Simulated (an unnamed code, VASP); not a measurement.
## PtSe2: VASP beside the unnamed code

```xyz
6
Lattice="-3.7715 0.0000 0.0000 0.0000 0.0000 -4.8219 0.0000 -6.5324 0.0000" Properties=species:S:1:pos:R:3 pbc="T T T"
Pt   -0.0265    0.0000    0.0000
Pt   -1.9122   -3.2662    0.0000
Se   -1.8531   -1.0887   -3.5416
Se    0.0327   -4.3550   -3.5416
Se    0.0327   -2.1775   -1.2803
Se   -1.8531   -5.4437   -1.2803
```

Change from the starting cell: mode 4 frozen in at +0.000 Å and mode 14 at -0.033 Å (largest displacements).

Alike in both runs: task single point; functional PBE; dispersion D3(BJ); k mesh 10 × 8 × 6; occupations gaussian, width 0.15 eV; no spin polarisation.

```csv
,VASP,unnamed code
version,VASP 6.6.1,unnamed code
potentials or method,"VASP PAW PBE potentials, release 64 (Pt, Se)","scalar-relativistic, plane waves, PAW"
plane-wave cutoff (eV),500,420
valence electrons in the cell,44,100
```

|  | VASP | unnamed code | unnamed code less VASP |
| --- | --- | --- | --- |
| gap on the k mesh at the Fermi level (eV) | none | none | - |
| pressure (GPa) | 0.2 | 0.2 | +0.02 |
| traceless stress, the component that is largest in VASP (GPa) | -0.16 | -0.16 | +0.002 |
| rms of the force components (eV/Å) | 0.353 | 0.351 | -0.0018 |

Atom by atom the forces differ by 0.003 eV/Å (rms over components). A gap of «none» marks a metal or a gap that the smearing closes. VASP's potentials hold 44 valence electrons a cell and the unnamed code's 100, so a difference there can come from the potentials and not from the codes.

Neither program's run includes spin-orbit coupling.

Run times:

- unnamed code: 113 s of wall time on 2 threads of an Arm Neoverse N1, started by `dft run input.yaml --threads 2 --pin off --max-ram 4096MiB --backend cpu --events-out ev --progress --plain --runs-dir out`.

Each time is that of a single run on a shared host, so it is rough. A run may also have computed things that aren't shown. The unnamed code was a development build. These times show the scale of the cost.
